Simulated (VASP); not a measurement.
I:

```xyz
1
Lattice="-1.5956 1.5956 4.2072 1.5956 -1.5956 4.2072 1.5956 1.5956 -4.2072" Properties=species:S:1:pos:R:3 pbc="T T T"
I     0.0000    0.0000    0.0000
```

Base run:

- Program: VASP 6.6.1
- Functional: PBEsol
- Potentials or basis: VASP PAW PBE potentials, release 64 (I)
- Cutoff: 520 eV
- k mesh: 18 × 18 × 18
- Occupations: fermi-dirac, width 0.08 eV
- Spin: no spin polarisation

Its results: band gap on the k mesh zero (an odd number of electrons rules out a gap without spin polarisation); pressure -0.5 GPa.

**Question.** The run is repeated on the same cell with these changes: functional from PBEsol to PBE. What comes out?

**Answer.** Band gap on the k mesh zero (an odd number of electrons rules out a gap without spin polarisation); pressure 1.1 GPa.

PBE binds less tightly than PBEsol, so the same cell stands under more pressure.

Caveats: spin-orbit coupling is left out, which moves the levels of the heavy elements; an odd number of electrons without spin polarisation forces a metal; a magnetic or distorted state may lie lower; the PAW data sets were made with another functional, which shifts forces and pressure a little (at least some runs).

Of two timed runs behind this, the shorter took 88 s of wall time and the longer 2.5 min, on one MPI rank of AMD EPYC 9R45 (Zen 5) or Intel Xeon 6975P-C (Granite Rapids). Launch command: `mpirun -np 1 vasp_std > vasp.out`. The hosts were shared with other jobs, which can slow a run.
